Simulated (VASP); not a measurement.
# MgS (Imm2) in VASP: single point with PBEsol

Aim: the single point of MgS with PBEsol.

Program: VASP 6.6.1. These are calculated values, not measurements. Logs are shortened: lines on timing, memory, paths and dates and some standing lists are left out, and cuts for length are marked.

## Step 1: The cell of the first run

Symmetry: Imm2, No. 44, orthorhombic system. Conventional cell: a = 3.868 Å, b = 4.131 Å, c = 5.470 Å, α = 90.00°, β = 90.00°, γ = 90.00°. Mg (site symmetry mm2) has 4 S at 2.42 to 2.43 Å within 3.2 Å. S (site symmetry mm2) has 4 Mg at 2.42 to 2.43 Å within 3.2 Å.

## Step 2: Single point, PBEsol

INCAR reads:

```
  ALGO = Normal
  EDIFF = 1E-6
  ENCUT = 600
  GGA = PS
  GGA_COMPAT = F
  ISIF = 2
  ISMEAR = 0
  LASPH = T
  LCHARG = F
  LREAL = F
  LWAVE = F
  NBANDS = 16
  NELM = 120
  PREC = Accurate
  SIGMA = 0.02
```

KPOINTS reads:

```
k-points
0
Gamma
  6 4 6
```

POSCAR reads:

```
MgS
1.0
    3.8678741000      0.0000000000      0.0000000000
    0.0000000000      5.4700000000      0.0000000000
    0.0000000000      0.0000000000      4.1310585456
Mg S
2 2
Direct
    0.0000000000     -0.0073206117      0.0000000000
    0.5000000000      0.4926793883      0.5000000000
    0.5000000000      0.2573206117      0.0000000000
    0.0000000000      0.7573206117      0.5000000000
```

Potentials or basis: VASP PAW PBE potentials, release 64 (Mg, S).

On the command line:

```bash
$ cat potpaw_PBE.64/Mg/POTCAR potpaw_PBE.64/S/POTCAR > POTCAR
$ mpirun -np 1 vasp_std > vasp.out
```

OUTCAR:

```text
EDIFF = 1E-6
   ENCUT = 600
   GGA = PS
   ISIF = 2
   ISMEAR = 0
   LASPH = T
   LREAL = F
   NELM = 120
   PREC = Accurate

 ion  position               nearest neighbor table
   1  0.000  0.993  0.000-   3 2.42   3 2.42   4 2.43   4 2.43
   2  0.500  0.493  0.500-   4 2.42   4 2.42   3 2.43   3 2.43
   3  0.500  0.257  0.000-   1 2.42   1 2.42   2 2.43   2 2.43
   4  0.000  0.757  0.500-   2 2.42   2 2.42   1 2.43   1 2.43

  LATTYP: Found a simple orthorhombic cell.
 ALAT       =     3.8678741000
 B/A-ratio  =     1.0680436950
 C/A-ratio  =     1.4142135598

  Lattice vectors:

 A1 = (  -3.8678741000,   0.0000000000,   0.0000000000)
 A2 = (   0.0000000000,   0.0000000000,   4.1310585456)
 A3 = (   0.0000000000,   5.4700000000,   0.0000000000)

Analysis of symmetry for initial positions (statically):
=====================================================================
 Subroutine PRICEL returns following result:

  LATTYP: Found a body centered orthorhombic cell.
 ALAT       =     3.8678741000
 B/A-ratio  =     1.0680436950
 C/A-ratio  =     1.4142135598

  Lattice vectors:

 A1 = (   1.9339370500,   2.7350000000,   2.0655292728)
 A2 = (  -1.9339370500,   2.7350000000,  -2.0655292728)
 A3 = (  -1.9339370500,  -2.7350000000,   2.0655292728)

   2 primitive cells build up your supercell.

 Routine SETGRP: Setting up the symmetry group for a
 simple orthorhombic supercell.

 Subroutine GETGRP returns: Found  4 space group operations
 (whereof  4 operations were pure point group operations)
 out of a pool of  8 trial point group operations.

The static configuration has the point symmetry C_2v.

Analysis of symmetry for dynamics (positions and initial velocities):
=====================================================================
 Subroutine PRICEL returns following result:

  LATTYP: Found a body centered orthorhombic cell.
 ALAT       =     3.8678741000
 B/A-ratio  =     1.0680436950
 C/A-ratio  =     1.4142135598

  Lattice vectors:

 A1 = (   1.9339370500,   2.7350000000,   2.0655292728)
 A2 = (  -1.9339370500,   2.7350000000,  -2.0655292728)
 A3 = (  -1.9339370500,  -2.7350000000,   2.0655292728)

   2 primitive cells build up your supercell.

 Routine SETGRP: Setting up the symmetry group for a
 simple orthorhombic supercell.

 Subroutine GETGRP returns: Found  4 space group operations
 (whereof  4 operations were pure point group operations)
 out of a pool of  8 trial point group operations.

The dynamic configuration has the point symmetry C_2v.

 Subroutine INISYM returns: Found  4 space group operations
 (whereof  4 operations are pure point group operations),
 and found     2 'primitive' translations

----------------------------------------------------------------------------------------

                                     Primitive cell

  volume of cell :      43.7010

  direct lattice vectors                    reciprocal lattice vectors
     1.933937050  2.735000000  2.065529273    -0.000000000  0.182815356  0.242068707
    -1.933937050  2.735000000 -2.065529273    -0.258539956  0.182815356  0.000000000
    -1.933937050 -2.735000000  2.065529273    -0.258539956  0.000000000  0.242068707

  length of vectors
     3.935320659  3.935320659  3.935320659     0.303345864  0.316645485  0.354175335

  position of ions in fractional coordinates (direct lattice)
     0.992679388  0.992679388  0.000000000
     0.257320612  0.757320612  0.500000000

  ion indices of the primitive-cell ions
   primitive index   ion index
                 1           1
                 2           4

----------------------------------------------------------------------------------------

 KPOINTS: k-points

Automatic generation of k-mesh.
 Grid dimensions read from file:
 generate k-points for:    6    4    6

 Generating k-lattice:

  Cartesian coordinates                     Fractional coordinates (reciprocal lattice)
     0.043089993  0.000000000  0.000000000     0.166666667  0.000000000  0.000000000
     0.000000000  0.045703839  0.000000000     0.000000000  0.250000000  0.000000000
     0.000000000  0.000000000  0.040344784     0.000000000  0.000000000  0.166666667

  Length of vectors
     0.043089993  0.045703839  0.040344784

  Shift w.r.t. Gamma in fractional coordinates (k-lattice)
     0.000000000  0.000000000  0.000000000

 Subroutine IBZKPT returns following result:
 ===========================================

 Found     48 irreducible k-points:

 Following reciprocal coordinates:
            Coordinates               Weight
  0.000000  0.000000  0.000000      1.000000
  0.166667  0.000000  0.000000      2.000000
  0.333333  0.000000  0.000000      2.000000
  0.500000  0.000000  0.000000      1.000000
  0.000000  0.250000  0.000000      2.000000
  0.166667  0.250000  0.000000      4.000000
[... 16 lines left out ...]
  0.333333  0.500000  0.166667      4.000000
  0.500000  0.500000  0.166667      2.000000
 [... further k-points ...]
   k-points           NKPTS =     48   k-points in BZ     NKDIM =     48   number of bands    NBANDS=     16
   number of dos      NEDOS =    301   number of ions     NIONS =      4
   total plane-waves  NPLWV =  55296
   dimension x,y,z NGX =    32 NGY =   48 NGZ =   36
   dimension x,y,z NGXF=    64 NGYF=   96 NGZF=   72
   ions per type =               2   2
   NGX,Y,Z   is equivalent  to a cutoff of  13.75, 14.59, 14.49 a.u.
   NGXF,Y,Z  is equivalent  to a cutoff of  27.51, 29.18, 28.97 a.u.
 SYSTEM =  unknown system
   PREC   = accura    normal or accurate (medium, high low for compatibility)
   ISTART =      0    job   : 0-new  1-cont  2-samecut
   ICHARG =      2    charge: 1-file 2-atom 10-const
   ISPIN  =      1    spin polarized calculation?
   LNONCOLLINEAR =      F non collinear calculations
   LSORBIT =      F    spin-orbit coupling
   LASPH  =      T    aspherical Exc in radial PAW
   ENCUT  =  600.0 eV  44.10 Ry    6.64 a.u.   7.73 10.92  8.25*2*pi/ulx,y,z
   NELM   =    120;   NELMIN=  2; NELMDL= -5     # of ELM steps
   EDIFF  = 0.1E-05   stopping-criterion for ELM
   LREAL  =      F    real-space projection
   EDIFFG = 0.1E-04   stopping-criterion for IOM
   NSW    =      0    number of steps for IOM
   IBRION =     -1    ionic relax: 0-MD 1-quasi-New 2-CG
   NFREE  =      0    steps in history (QN), initial steepest desc. (CG)
   ISIF   =      2    stress and relaxation
   ISYM   =      2    0-nonsym 1-usesym 2-fastsym
   POTIM  = 0.5000    time-step for ionic-motion
   TEBEG  =    0.0;   TEEND  =   0.0 temperature during run
   PSTRESS=    0.0 pullay stress
   NELECT =      16.0000    total number of electrons
   NUPDOWN=      -1.0000    fix difference up-down
   EMIN   =  10.00;   EMAX   =-10.00  energy-range for DOS
   EFERMI =   0.00;   METHOD = LEGACY
   ISMEAR =     0;   SIGMA  =   0.02  broadening in eV -4-tet -1-fermi 0-gaus
   EFERMI_NEDOS =   21; number of points for ismear=-14 and -15
   IALGO  =     38    algorithm
   IMIX   =      4    mixing-type and parameters
     AMIX     =   0.40;   BMIX     =  1.00
     AMIX_MAG =   1.60;   BMIX_MAG =  1.00
  volume/ion in A,a.u.               =      21.85       147.45
  Fermi-wavevector in a.u.,A,eV,Ry     =   0.929554  1.756602 11.756388  0.864070
  Thomas-Fermi vector in A             =   2.055849
   LORBIT       =      0    0 simple, 1 ext, 2 COOP (PROOUT), +10 PAW based schemes
   GGA     = PS    functional components
   LHFCALC =     F    Hartree Fock is set to
   AEXX    =    0.0000 exact exchange contribution
   IVDW    =     0    specifies the selected vdW correction
   LEPSILON=     F    determine dielectric tensor
   LRPA    =     F    only Hartree local field effects (RPA)
 non-spin polarized calculation
 Gauss-broadening in eV      SIGMA  =   0.02
  energy-cutoff  :      600.00
  volume of cell :       87.40
 maximum number of plane-waves:      2944
 NGX is ok and might be reduce to    32

 number of electron      16.0000000 magnetization

 Free energy of the ion-electron system (eV)
  ---------------------------------------------------
  ext. energy  EPLUGINS =         0.00000000
  ---------------------------------------------------
  free energy    TOTEN  =       -17.78627088 eV

  energy without entropy =      -17.78627088  energy(sigma->0) =      -17.78627088

 E-fermi :   1.5762     XC(G=0):  -8.7269

 val. band max:        1.4413664508   @ k =   0.0000   0.0000   0.0000
 cond. band min:       4.6754473614   @ k =   0.0000   0.0000   0.0000
 fundamental gap:      3.2340809106
 Fermi energy:         1.5761804111

 k-point     1 :       0.0000    0.0000    0.0000
  band No.  band energies     occupation
      1     -10.1444      2.00000
      2      -9.1127      2.00000
      3      -1.6049      2.00000
      4      -0.2305      2.00000
      5       0.3635      2.00000
      6       1.0461      2.00000
[... 8 lines left out ...]
     15      11.8723      0.00000
     16      12.3756      0.00000

 k-point     2 :       0.1667    0.0000    0.0000
  band No.  band energies     occupation
      1     -10.0225      2.00000
      2      -9.1051      2.00000
      3      -1.4284      2.00000
      4      -0.2280      2.00000
      5      -0.1058      2.00000
      6       0.6210      2.00000
[... 8 lines left out ...]
     15      10.8311      0.00000
     16      11.8339      0.00000

 k-point     3 :       0.3333    0.0000    0.0000
  band No.  band energies     occupation
      1      -9.7098      2.00000
      2      -9.1489      2.00000
      3      -1.1783      2.00000
      4      -0.7801      2.00000
      5      -0.5849      2.00000
      6       0.2238      2.00000
[... 8 lines left out ...]
     15      10.0634      0.00000
     16      10.3898      0.00000
[... 362 lines left out ...]
 k-point    23 :       0.3333    0.5000    0.1667
  band No.  band energies     occupation
      1      -9.3764      2.00000
      2      -9.3764      2.00000
      3      -1.5245      2.00000
      4      -1.5245      2.00000
      5      -0.0122      2.00000
      6      -0.0122      2.00000
[... 8 lines left out ...]
     15       9.9197      0.00000
     16       9.9197      0.00000

 k-point    24 :       0.5000    0.5000    0.1667
  band No.  band energies     occupation
      1      -9.2892      2.00000
      2      -9.2892      2.00000
      3      -1.8419      2.00000
      4      -1.8419      2.00000
      5       0.1883      2.00000
      6       0.1883      2.00000
[... 8 lines left out ...]
     15      10.2517      0.00000
     16      10.2517      0.00000

 [... further k-points ...]
[... 5 lines left out ...]
  --------------------------------------------------------------------------------------
  -------------------------------------------------------------------------------------
  Total        1.8141324      1.0515083     -0.0384984      0.0000000      0.0000000      0.0000000
  in kB       33.2551233     19.2753497     -0.7057199      0.0000000      0.0000000      0.0000000
  external PRESSURE =      17.2749177 kB  Pullay stress =       0.0000000 kB

 VOLUME and BASIS-vectors are now :
 -----------------------------------------------------------------------------
  energy-cutoff  :      600.00
  volume of cell :       87.40
      direct lattice vectors                 reciprocal lattice vectors
     3.867874100  0.000000000  0.000000000     0.258539956  0.000000000  0.000000000
     0.000000000  5.470000000  0.000000000     0.000000000  0.182815356  0.000000000
     0.000000000  0.000000000  4.131058546     0.000000000  0.000000000  0.242068707

 POSITION                                       TOTAL-FORCE (eV/Angst)
 -----------------------------------------------------------------------------------
      0.00000      5.42996      0.00000        -0.000000     -0.000020      0.000000
      1.93394      2.69496      2.06553         0.000000     -0.000020      0.000000
      1.93394      1.40754      0.00000        -0.000000      0.000020     -0.000000
      0.00000      4.14254      2.06553         0.000000      0.000020     -0.000000
 -----------------------------------------------------------------------------------
    total drift:                                0.000000      0.000159      0.000001

  FREE ENERGIE OF THE ION-ELECTRON SYSTEM (eV)
  ---------------------------------------------------
  free  energy   TOTEN  =       -17.7862708779 eV

  energy  without entropy=      -17.7862708779  energy(sigma->0) =      -17.78627088
```

It took 69 s on 1 thread of AMD EPYC (Zen 3), shared host; peak memory 0.23 GiB.

What came out:

| Item | Value |
| --- | --- |
| Free energy | -17.7863 eV |
| Pressure | 1.7 GPa |
| Band gap on the k mesh | 3.23 eV |

Caveat: the PAW data sets were made with another functional, which shifts forces and pressure a little.
